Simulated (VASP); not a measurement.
Write the native input for VASP 6.6.1 that does the following.

- Task: single point
- Functional: PBEsol
- Dispersion: D3(BJ)
- Potentials or basis: VASP PAW PBE potentials, release 64 (P)
- Cutoff: 520 eV
- k mesh: 8 × 8 × 6
- Occupations: fermi-dirac, width 0.05 eV
- Spin: no spin polarisation
- Dipole correction: no
- Further INCAR settings: ALGO = Normal; EDIFF = 1e-07; NBANDS = 18

The structure of P lies in POSCAR:

```
P
1.0
    1.6477431241     -5.4650377251      0.0000000000
    1.6477431241      5.4650377251      0.0000000000
    0.0000000000      0.0000000000      4.5436355900
P
4
Direct
    0.9041431300      0.0958568700      0.5888151700
    0.0958568700      0.9041431300      0.4111848300
    0.5958568700      0.4041431300      0.0888151700
    0.4041431300      0.5958568700      0.9111848300
```

The input as run:

INCAR

```
PREC = Accurate
ENCUT = 520
EDIFF = 1E-7
ISMEAR = -1
SIGMA = 0.05
LREAL = F
LASPH = T
NELM = 60
ALGO = Normal
ISIF = 2
LWAVE = F
LCHARG = F
GGA = PS
IVDW = 12
NBANDS = 18
```

KPOINTS

```
Automatic mesh
0
Gamma
  8 8 6
```

Potentials or basis: VASP PAW PBE potentials, release 64 (P).

Command:

```console
$ cat potpaw_PBE.64/P/POTCAR > POTCAR
$ mpirun -np 1 vasp_std > vasp.out
```

It gave:

```
Pressure                   : -2.9 GPa
Largest force              : 0.276 eV/Å
Band gap on the k mesh     : 0.02 eV
Dispersion energy per atom : -0.274 eV
```

Caveat: the PAW data sets were made with another functional, which shifts forces and pressure a little.

Run time: 120 s on 1 thread of Intel(R) Xeon(R) Platinum 8375C CPU @ 2.90GHz (Ice Lake), with other jobs on the host, peak memory 0.28 GiB.
